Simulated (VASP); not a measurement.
# O (Pm-3m) in VASP: single point with LDA

Aim: the single point of O with LDA.

Everything below comes from runs of VASP 6.6.1. Logs are shortened: lines on timing, memory, paths and dates and some standing lists are left out, and cuts for length are marked.

**1. The cell of the first run**

The structure is cubic, space group Pm-3m (No. 221). The conventional cell has a = 4.114 Å, b = 4.114 Å, c = 4.114 Å, α = 90.00°, β = 90.00°, γ = 90.00°. Within 3.8 Å of O (site symmetry 4/mmm) lie 8 O at 2.91 Å.

**2. Single point, LDA**

INCAR

```
ALGO = Normal ; EDIFF = 1E-6
ENCUT = 600 ; GGA = CA
GGA_COMPAT = F ; ISIF = 2
ISMEAR = 1 ; LASPH = T
LCHARG = T ; LELF = T
LREAL = F ; LVHAR = T
LWAVE = F ; NBANDS = 16
NELM = 120 ; PREC = Accurate
SIGMA = 0.1
```

KPOINTS

```
k-points
0
Gamma
  4 4 4
```

POSCAR

```
O
1.0
    4.1138000000      0.0000000000      0.0000000000
    0.0000000000      4.1138000000      0.0000000000
    0.0000000000      0.0000000000      4.1138000000
O
3
Direct
    0.5000000000      0.0000000000      0.0000000000
    0.0000000000      0.5000000000      0.0000000000
    0.0000000000      0.0000000000      0.5000000000
```

Potentials or basis: VASP PAW LDA potentials, release 64 (O).

On the command line:

```sh
$ cat potpaw_LDA.64/O/POTCAR > POTCAR
$ mpirun -np 1 vasp_std > vasp.out
```

OUTCAR:

```text
EDIFF = 1E-6
   ENCUT = 600
   GGA = CA
   ISIF = 2
   ISMEAR = 1
   LASPH = T
   LREAL = F
   NELM = 120
   PREC = Accurate

 ion  position               nearest neighbor table
   1  0.500  0.000  0.000-
   2  0.000  0.500  0.000-
   3  0.000  0.000  0.500-

  LATTYP: Found a simple cubic cell.
 ALAT       =     4.1138000000

  Lattice vectors:

 A1 = (   4.1138000000,   0.0000000000,   0.0000000000)
 A2 = (   0.0000000000,   4.1138000000,   0.0000000000)
 A3 = (   0.0000000000,   0.0000000000,   4.1138000000)

Analysis of symmetry for initial positions (statically):
=====================================================================
 Subroutine PRICEL returns:
 Original cell was already a primitive cell.

 Routine SETGRP: Setting up the symmetry group for a
 simple cubic supercell.

 Subroutine GETGRP returns: Found 48 space group operations
 (whereof 48 operations were pure point group operations)
 out of a pool of 48 trial point group operations.

The static configuration has the point symmetry O_h .

Analysis of symmetry for dynamics (positions and initial velocities):
=====================================================================
 Subroutine PRICEL returns:
 Original cell was already a primitive cell.

 Routine SETGRP: Setting up the symmetry group for a
 simple cubic supercell.

 Subroutine GETGRP returns: Found 48 space group operations
 (whereof 48 operations were pure point group operations)
 out of a pool of 48 trial point group operations.

The dynamic configuration has the point symmetry O_h .

 Subroutine INISYM returns: Found 48 space group operations
 (whereof 48 operations are pure point group operations),
 and found     1 'primitive' translations

----------------------------------------------------------------------------------------

                                     Primitive cell

  volume of cell :      69.6193

  direct lattice vectors                    reciprocal lattice vectors
     4.113800000  0.000000000  0.000000000     0.243084253  0.000000000  0.000000000
     0.000000000  4.113800000  0.000000000     0.000000000  0.243084253  0.000000000
     0.000000000  0.000000000  4.113800000     0.000000000  0.000000000  0.243084253

  length of vectors
     4.113800000  4.113800000  4.113800000     0.243084253  0.243084253  0.243084253

  position of ions in fractional coordinates (direct lattice)
     0.500000000  0.000000000  0.000000000
     0.000000000  0.500000000  0.000000000
     0.000000000  0.000000000  0.500000000

  ion indices of the primitive-cell ions
   primitive index   ion index
                 1           1
                 2           2
                 3           3

----------------------------------------------------------------------------------------

 KPOINTS: k-points

Automatic generation of k-mesh.
 Grid dimensions read from file:
 generate k-points for:    4    4    4

 Generating k-lattice:

  Cartesian coordinates                     Fractional coordinates (reciprocal lattice)
     0.060771063  0.000000000  0.000000000     0.250000000  0.000000000  0.000000000
     0.000000000  0.060771063  0.000000000     0.000000000  0.250000000  0.000000000
     0.000000000  0.000000000  0.060771063     0.000000000  0.000000000  0.250000000

  Length of vectors
     0.060771063  0.060771063  0.060771063

  Shift w.r.t. Gamma in fractional coordinates (k-lattice)
     0.000000000  0.000000000  0.000000000

 Subroutine IBZKPT returns following result:
 ===========================================

 Found     10 irreducible k-points:

 Following reciprocal coordinates:
            Coordinates               Weight
  0.000000  0.000000  0.000000      1.000000
  0.250000  0.000000  0.000000      6.000000
  0.500000  0.000000  0.000000      3.000000
  0.250000  0.250000  0.000000     12.000000
  0.500000  0.250000  0.000000     12.000000
  0.500000  0.500000  0.000000      3.000000
  0.250000  0.250000  0.250000      8.000000
  0.500000  0.250000  0.250000     12.000000
  0.500000  0.500000  0.250000      6.000000
  0.500000  0.500000  0.500000      1.000000
   k-points           NKPTS =     10   k-points in BZ     NKDIM =     10   number of bands    NBANDS=     16
   number of dos      NEDOS =    301   number of ions     NIONS =      3
   total plane-waves  NPLWV =  46656
   dimension x,y,z NGX =    36 NGY =   36 NGZ =   36
   dimension x,y,z NGXF=    72 NGYF=   72 NGZF=   72
   ions per type =               3
   NGX,Y,Z   is equivalent  to a cutoff of  14.55, 14.55, 14.55 a.u.
   NGXF,Y,Z  is equivalent  to a cutoff of  29.10, 29.10, 29.10 a.u.
 SYSTEM =  unknown system
   PREC   = accura    normal or accurate (medium, high low for compatibility)
   ISTART =      0    job   : 0-new  1-cont  2-samecut
   ICHARG =      2    charge: 1-file 2-atom 10-const
   ISPIN  =      1    spin polarized calculation?
   LNONCOLLINEAR =      F non collinear calculations
   LSORBIT =      F    spin-orbit coupling
   LASPH  =      T    aspherical Exc in radial PAW
   ENCUT  =  600.0 eV  44.10 Ry    6.64 a.u.   8.22  8.22  8.22*2*pi/ulx,y,z
   NELM   =    120;   NELMIN=  2; NELMDL= -5     # of ELM steps
   EDIFF  = 0.1E-05   stopping-criterion for ELM
   LREAL  =      F    real-space projection
   EDIFFG = 0.1E-04   stopping-criterion for IOM
   NSW    =      0    number of steps for IOM
   IBRION =     -1    ionic relax: 0-MD 1-quasi-New 2-CG
   NFREE  =      0    steps in history (QN), initial steepest desc. (CG)
   ISIF   =      2    stress and relaxation
   ISYM   =      2    0-nonsym 1-usesym 2-fastsym
   POTIM  = 0.5000    time-step for ionic-motion
   TEBEG  =    0.0;   TEEND  =   0.0 temperature during run
   PSTRESS=    0.0 pullay stress
   NELECT =      18.0000    total number of electrons
   NUPDOWN=      -1.0000    fix difference up-down
   EMIN   =  10.00;   EMAX   =-10.00  energy-range for DOS
   EFERMI =   0.00;   METHOD = LEGACY
   ISMEAR =     1;   SIGMA  =   0.10  broadening in eV -4-tet -1-fermi 0-gaus
   EFERMI_NEDOS =   21; number of points for ismear=-14 and -15
   IALGO  =     38    algorithm
   IMIX   =      4    mixing-type and parameters
     AMIX     =   0.40;   BMIX     =  1.00
     AMIX_MAG =   1.60;   BMIX_MAG =  1.00
  volume/ion in A,a.u.               =      23.21       156.60
  Fermi-wavevector in a.u.,A,eV,Ry     =   1.042932  1.970855 14.799143  1.087706
  Thomas-Fermi vector in A             =   2.177619
   LORBIT       =      0    0 simple, 1 ext, 2 COOP (PROOUT), +10 PAW based schemes
   GGA     = CA    functional components
   LHFCALC =     F    Hartree Fock is set to
   AEXX    =    0.0000 exact exchange contribution
   IVDW    =     0    specifies the selected vdW correction
   LEPSILON=     F    determine dielectric tensor
   LRPA    =     F    only Hartree local field effects (RPA)
 non-spin polarized calculation
 Methfessel and Paxton  Order N= 1 SIGMA  =   0.10
  energy-cutoff  :      600.00
  volume of cell :       69.62
 maximum number of plane-waves:      2360
 NGX is ok and might be reduce to    36
   NGX = 17   NGY = 17   NGZ = 17

 number of electron      17.9999989 magnetization

 Free energy of the ion-electron system (eV)
  ---------------------------------------------------
  ext. energy  EPLUGINS =         0.00000000
  ---------------------------------------------------
  free energy    TOTEN  =        -4.20280742 eV

  energy without entropy =       -4.20458470  energy(sigma->0) =       -4.20339985

 E-fermi :  -6.0672     XC(G=0):  -7.3952

 val. band max:       -6.0676233315   @ k =   0.5000   0.2500   0.0000
 cond. band min:      -6.0633106003   @ k =   0.2500   0.2500   0.0000
 fundamental gap:      0.0043127312
 Fermi energy:        -6.0672269721

 k-point     1 :       0.0000    0.0000    0.0000
  band No.  band energies     occupation
      1     -21.6720      2.00000
      2     -20.8250      2.00000
      3     -20.8250      2.00000
      4      -7.4388      2.00000
      5      -7.4388      2.00000
      6      -7.4388      2.00000
      7      -6.1955      2.06997
      8      -6.1955      2.06997
      9      -6.1955      2.06997
     10      -5.7486     -0.00006
     11      -5.7486     -0.00006
     12      -5.7486     -0.00006
     13       2.4634      0.00000
     14       7.5257      0.00000
     15       9.5255      0.00000
     16       9.5255      0.00000

 k-point     2 :       0.2500    0.0000    0.0000
  band No.  band energies     occupation
      1     -21.5670      2.00000
      2     -20.9361      2.00000
      3     -20.8203      2.00000
      4      -7.2980      2.00000
      5      -7.2980      2.00000
      6      -7.2824      2.00000
      7      -6.2812      2.00992
      8      -6.2812      2.00992
      9      -6.2604      2.01979
     10      -6.1073      1.62168
     11      -5.8259     -0.00338
     12      -5.8259     -0.00338
     13       3.1741      0.00000
     14       7.1640      0.00000
     15       8.6457      0.00000
     16      10.1001      0.00000

 k-point     3 :       0.5000    0.0000    0.0000
  band No.  band energies     occupation
      1     -21.3943      2.00000
      2     -21.1150      2.00000
      3     -20.8156      2.00000
      4      -7.0971      2.00000
      5      -7.0971      2.00000
      6      -6.8684      2.00000
      7      -6.7110      2.00000
      8      -6.4502      2.00000
      9      -6.4502      2.00000
     10      -6.3245      2.00167
     11      -5.8804     -0.02388
     12      -5.8804     -0.02388
     13       4.5163      0.00000
     14       5.5347      0.00000
     15       9.1210      0.00000
     16      10.8121      0.00000

 k-point     4 :       0.2500    0.2500    0.0000
  band No.  band energies     occupation
      1     -21.4714      2.00000
      2     -20.9651      2.00000
      3     -20.8817      2.00000
      4      -7.4768      2.00000
      5      -7.1536      2.00000
      6      -6.9192      2.00000
      7      -6.7450      2.00000
      8      -6.3150      2.00256
      9      -6.2879      2.00775
     10      -6.0633      0.93377
     11      -5.9555     -0.06681
     12      -5.7650     -0.00016
     13       3.7900      0.00000
     14       7.4875      0.00000
     15       7.9447      0.00000
     16       9.4078      0.00000

 k-point     5 :       0.5000    0.2500    0.0000
  band No.  band energies     occupation
      1     -21.3081      2.00000
      2     -21.1070      2.00000
      3     -20.8982      2.00000
      4      -7.3510      2.00000
      5      -7.1998      2.00000
      6      -6.9346      2.00000
      7      -6.5732      2.00000
      8      -6.5711      2.00000
      9      -6.4405      2.00000
     10      -6.0676      1.00671
     11      -5.8869     -0.02861
     12      -5.8715     -0.01831
     13       4.9261      0.00000
     14       6.1296      0.00000
     15       8.6081      0.00000
     16       9.0105      0.00000

 k-point     6 :       0.5000    0.5000    0.0000
  band No.  band energies     occupation
      1     -21.1038      2.00000
      2     -21.0991      2.00000
      3     -21.0991      2.00000
      4      -7.5054      2.00000
      5      -7.4342      2.00000
      6      -6.5963      2.00000
      7      -6.5733      2.00000
      8      -6.5733      2.00000
      9      -6.4310      2.00000
     10      -6.4310      2.00000
     11      -5.8175     -0.00234
     12      -5.6697     -0.00000
     13       5.6643      0.00000
     14       7.1438      0.00000
     15       7.1438      0.00000
     16       8.2369      0.00000

 k-point     7 :       0.2500    0.2500    0.2500
  band No.  band energies     occupation
      1     -21.3888      2.00000
      2     -20.9589      2.00000
      3     -20.9589      2.00000
      4      -7.6958      2.00000
      5      -6.9831      2.00000
      6      -6.9831      2.00000
      7      -6.8320      2.00000
      8      -6.4279      2.00000
      9      -6.4279      2.00000
     10      -5.9368     -0.06915
     11      -5.7666     -0.00018
     12      -5.7666     -0.00018
     13       4.3111      0.00000
     14       7.6974      0.00000
     15       8.4256      0.00000
     16       8.4256      0.00000

 k-point     8 :       0.5000    0.2500    0.2500
  band No.  band energies     occupation
      1     -21.2431      2.00000
      2     -21.0992      2.00000
      3     -20.9527      2.00000
      4      -7.7484      2.00000
      5      -7.2260      2.00000
      6      -7.0687      2.00000
      7      -6.9002      2.00000
      8      -6.4514      2.00000
      9      -5.9626     -0.05851
     10      -5.9549     -0.06730
     11      -5.8429     -0.00675
     12      -5.8029     -0.00119
     13       5.2158      0.00000
     14       6.6673      0.00000
     15       8.7023      0.00000
     16       9.1304      0.00000

 k-point     9 :       0.5000    0.5000    0.2500
  band No.  band energies     occupation
      1     -21.0938      2.00000
      2     -21.0914      2.00000
      3     -21.0914      2.00000
      4      -7.9609      2.00000
      5      -7.4079      2.00000
      6      -7.1226      2.00000
      7      -7.1226      2.00000
      8      -6.1204      1.77354
      9      -5.9023     -0.04162
     10      -5.9023     -0.04162
     11      -5.8138     -0.00198
     12      -5.6670     -0.00000
     13       5.6413      0.00000
     14       7.6731      0.00000
     15       7.6731      0.00000
     16       8.6264      0.00000

 k-point    10 :       0.5000    0.5000    0.5000
  band No.  band energies     occupation
      1     -21.0838      2.00000
      2     -21.0838      2.00000
      3     -21.0838      2.00000
      4      -8.2507      2.00000
      5      -7.3813      2.00000
      6      -7.3813      2.00000
      7      -7.3813      2.00000
      8      -5.8101     -0.00168
      9      -5.8101     -0.00168
     10      -5.6644     -0.00000
     11      -5.6644     -0.00000
     12      -5.6644     -0.00000
     13       5.6107      0.00000
     14       8.7262      0.00000
     15       8.7262      0.00000
     16       8.7262      0.00000

------------------------ aborting loop because EDIFF is reached ----------------------------------------

  FORCE on cell =-STRESS in cart. coord.  units (eV):
  Direction    XX          YY          ZZ          XY          YZ          ZX
  --------------------------------------------------------------------------------------
  -------------------------------------------------------------------------------------
  Total       -6.2730692     -6.2730692     -6.2730692      0.0000000      0.0000000      0.0000000
  in kB     -144.3647427   -144.3647427   -144.3647427      0.0000000      0.0000000      0.0000000
  external PRESSURE =    -144.3647427 kB  Pullay stress =       0.0000000 kB

 VOLUME and BASIS-vectors are now :
 -----------------------------------------------------------------------------
  energy-cutoff  :      600.00
  volume of cell :       69.62
      direct lattice vectors                 reciprocal lattice vectors
     4.113800000  0.000000000  0.000000000     0.243084253  0.000000000  0.000000000
     0.000000000  4.113800000  0.000000000     0.000000000  0.243084253  0.000000000
     0.000000000  0.000000000  4.113800000     0.000000000  0.000000000  0.243084253

 POSITION                                       TOTAL-FORCE (eV/Angst)
 -----------------------------------------------------------------------------------
      2.05690      0.00000      0.00000         0.000000      0.000000      0.000000
      0.00000      2.05690      0.00000         0.000000      0.000000      0.000000
      0.00000      0.00000      2.05690         0.000000      0.000000      0.000000
 -----------------------------------------------------------------------------------
    total drift:                                0.000000      0.000000     -0.000000

  FREE ENERGIE OF THE ION-ELECTRON SYSTEM (eV)
  ---------------------------------------------------
  free  energy   TOTEN  =        -4.2028074248 eV

  energy  without entropy=       -4.2045846999  energy(sigma->0) =       -4.20339985
```

It took 5 s on 1 thread of Intel Xeon 6975P-C (Granite Rapids), shared host; peak memory 0.15 GiB.

Results:

```
Free energy            : -4.2028 eV
Pressure               : -14.4 GPa
Band gap on the k mesh : zero (band 9 reaches -5.81 eV, above the bottom of band 10 at -6.43 eV)
```

Levels at points of the mesh, in eV from the Fermi level:
```
           k point  band 5  band 6  band 7  band 8  band 9  band 10  band 11  band 12  band 13  band 14
(0.00, 0.00, 0.00)   -1.37   -1.37   -0.13   -0.13   -0.13     0.32     0.32     0.32     8.53    13.59
(0.50, 0.00, 0.00)   -1.03   -0.80   -0.64   -0.38   -0.38    -0.26     0.19     0.19    10.58    11.60
(0.50, 0.50, 0.00)   -1.37   -0.53   -0.51   -0.51   -0.36    -0.36     0.25     0.40    11.73    13.21
(0.50, 0.50, 0.50)   -1.31   -1.31   -1.31    0.26    0.26     0.40     0.40     0.40    11.68    14.79
```

Caveat: the k points lie up to 0.38 Å⁻¹ apart.
